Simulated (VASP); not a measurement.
BAs, 2 atoms in the cell. The structure is hexagonal, space group P-6m2 (No. 187). Conventional cell: a = 3.195 Å, b = 3.195 Å, c = 2.898 Å, α = 90.00°, β = 90.00°, γ = 120.00°. B (site symmetry -6m2) has 6 As at 2.35 Å and 8 B at 2.90 to 3.19 Å within 3.2 Å. As (site symmetry -6m2) has 6 B at 2.35 Å and 8 As at 2.90 to 3.19 Å within 3.2 Å. The cell was generated, and may not be a known phase.

| Item | Value |
| --- | --- |
| Program | VASP 6.6.1 |
| Task | single point |
| Functional | PBE |
| Potentials or basis | VASP PAW PBE potentials, release 64 (B, As) |
| Cutoff | 520 eV |
| k mesh | 24 × 24 × 18 |
| Occupations | gaussian, width 0.1 eV |
| Spin | no spin polarisation |
| Dipole correction | no |
| Further INCAR settings | ALGO = Fast; EDIFF = 1e-07; NBANDS = 11 |

Potentials or basis: VASP PAW PBE potentials, release 64 (B, As).

Command:

```sh
$ cat potpaw_PBE.64/B/POTCAR potpaw_PBE.64/As/POTCAR > POTCAR
$ mpirun -np 1 vasp_std > vasp.out
```

Hardware: 1 thread of Oxide Virtual Turin-like Processor, with other jobs on the host.

Q: How long does it take, and how much memory?

A: Run time: 3.5 min on 1 thread of Oxide Virtual Turin-like Processor, with other jobs on the host, peak memory 0.26 GiB. Counts: scf iterations 13, k points 610.
